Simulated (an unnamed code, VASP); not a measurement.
## Two plane-wave programs on Sn2Sb

```
Sn Sb
1.0
     4.30032    0.00000    0.00000
    -2.15016    3.72418    0.00000
     0.00000    0.00000    4.64320
Sn Sb
2 1
Direct
  0.33333 0.66667 0.50000
  0.66667 0.33333 0.50000
  0.00000 0.00000 0.00000
```

Alike in both runs: task single point; functional PBE; k mesh 6 × 6 × 4; occupations gaussian, width 0.1 eV; no spin polarisation.

```csv
,VASP,unnamed code
version,VASP 6.6.1,unnamed code
potentials or method,"VASP PAW PBE potentials, release 64 (Sn_d, Sb)","scalar-relativistic, plane waves, PAW"
plane-wave cutoff (eV),520,420
valence electrons in the cell,33,43
```

```tsv
	VASP	unnamed code	unnamed code less VASP
gap on the k mesh at the Fermi level (eV)	none	none	-
pressure (GPa)	24.8	24.9	+0.11
traceless stress, the component that is largest in VASP (GPa)	-18.53	-18.57	-0.046
```

A gap of «none» marks a metal or a gap that the smearing closes. VASP's potentials hold 33 valence electrons a cell and the unnamed code's 43, so a difference there can come from the potentials and not from the codes.

Spin-orbit coupling is off throughout.

Cost of the runs:

|  | VASP | unnamed code |
| --- | --- | --- |
| wall time | not given | 3 s |
| run on | 1 core | 1 thread |
| processor | virtual AMD Turin | Arm Neoverse V1 |
| launch command | `mpirun -np 1 vasp_std > vasp.out` | `dft run input.yaml --threads 1 --pin off --max-ram 2560MiB --backend cpu --events-out ev --progress --plain --runs-dir out` |

Each run was timed once on a host shared with other jobs, which can slow it. A run may also have computed things that aren't shown. The unnamed code was a development build.
